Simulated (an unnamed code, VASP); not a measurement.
# Ge: VASP beside the unnamed code

```xyz
2
Lattice="0.0000 2.7234 2.7234 2.7234 0.0000 2.7234 2.7234 2.7234 0.0000" Properties=species:S:1:pos:R:3 pbc="T T T"
Ge    0.0000    0.0000    0.0000
Ge    1.3617    1.3617    1.3617
```

Change from the starting cell: hydrostatic strain -4.0%.

Alike in both runs: task single point; functional HSE06; k mesh 6 × 6 × 6; no spin polarisation.

```csv
,VASP,unnamed code
version,VASP 6.6.1,unnamed code
potentials or method,"VASP PAW PBE potentials, release 64 (Ge_d)","plane waves, PAW"
plane-wave cutoff (eV),520,420
occupations,"gaussian, width 0.01 eV",fixed
valence electrons in the cell,28,28
```

|  | VASP | unnamed code | unnamed code less VASP |
| --- | --- | --- | --- |
| gap on the k mesh at the Fermi level (eV) | 1.02 | 1.01 | -0.006 |
| pressure (GPa) | 12.4 | 12.5 | +0.11 |

The unnamed code's warnings: stress exchange threshold loose, stress scf threshold loose.

Time and hardware:

|  | VASP | unnamed code |
| --- | --- | --- |
| wall time | not given | 47 s |
| run on | 4 cores (one MPI rank each) | 2 threads |
| processor | Intel Xeon Platinum 8375C (Ice Lake) | AMD EPYC 7R13 (Zen 3) |
| GPUs | none | 1 NVIDIA H100 GPU |
| launch command | `mpirun -np 4 vasp_std > vasp.out` | not recorded |

Each time is that of a single run on a shared host, so it is rough. A run may also have computed things that aren't shown. The unnamed code was a development build. These times show the scale of the cost.
